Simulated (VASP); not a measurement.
**RuS: single point with PBE**

The system is RuS.

```
CELL_PARAMETERS angstrom
0.00000 2.60052 2.60052
2.60052 0.00000 2.60052
2.60052 2.60052 0.00000
ATOMIC_POSITIONS crystal
Ru 0.00385 0.00385 0.99615
S 0.25000 0.25000 0.25000
```

This cell differs from its parent crystal: atom 1 (Ru) moved 0.02 Å along z.

```yaml
Program: VASP 6.6.1
Task: single point
Functional: PBE
Potentials_or_basis: VASP PAW PBE potentials, release 64 (Ru_pv, S)
Cutoff: 520 eV
k_mesh: 10 × 10 × 10
Occupations: gaussian, width 0.05 eV
Spin: no spin polarisation
```

```json
{"Pressure": "-0.1 GPa", "Largest force": "0.239 eV/Å", "Band gap on the k mesh": "zero (bands 10 and 11 overlap by 2.95 eV)"}
```

Forces on the atoms (eV/Å):
```
Ru   0.000  0.000 -0.239
S    0.000  0.000  0.239
```

Stress tensor (GPa, compression positive):
```
-0.16  1.21  0.00
 1.21 -0.16  0.00
 0.00  0.00 -0.12
```

Levels at points of the mesh, in eV from the Fermi level:
```tsv
k point	band 6	band 7	band 8	band 9	band 10	band 11	band 12	band 13	band 14	band 15
(0.00, 0.00, 0.00)	-6.18	-6.13	-2.09	-2.09	2.12	3.38	3.47	3.55	7.92	7.96
(0.50, 0.00, 0.00)	-5.76	-5.75	-1.75	-1.71	-1.32	1.50	1.55	4.46	8.84	8.97
(0.00, 0.00, 0.50)	-5.69	-5.68	-1.77	-1.72	-1.43	1.38	1.44	4.50	8.91	8.98
(0.50, 0.50, 0.00)	-4.83	-4.72	-2.64	-1.23	-1.04	-0.56	-0.46	6.09	7.38	11.13
(0.00, 0.50, 0.50)	-4.78	-4.78	-2.64	-1.23	-1.04	-0.51	-0.50	6.09	7.38	11.13
```

It took 2.4 min on 1 thread of AMD EPYC 7R43 64-Core Processor (Zen 3), on a shared host, peak memory 0.19 GiB.

Caveat: the cell differs from its parent crystal (atom 1 (Ru) moved 0.02 Å along z).
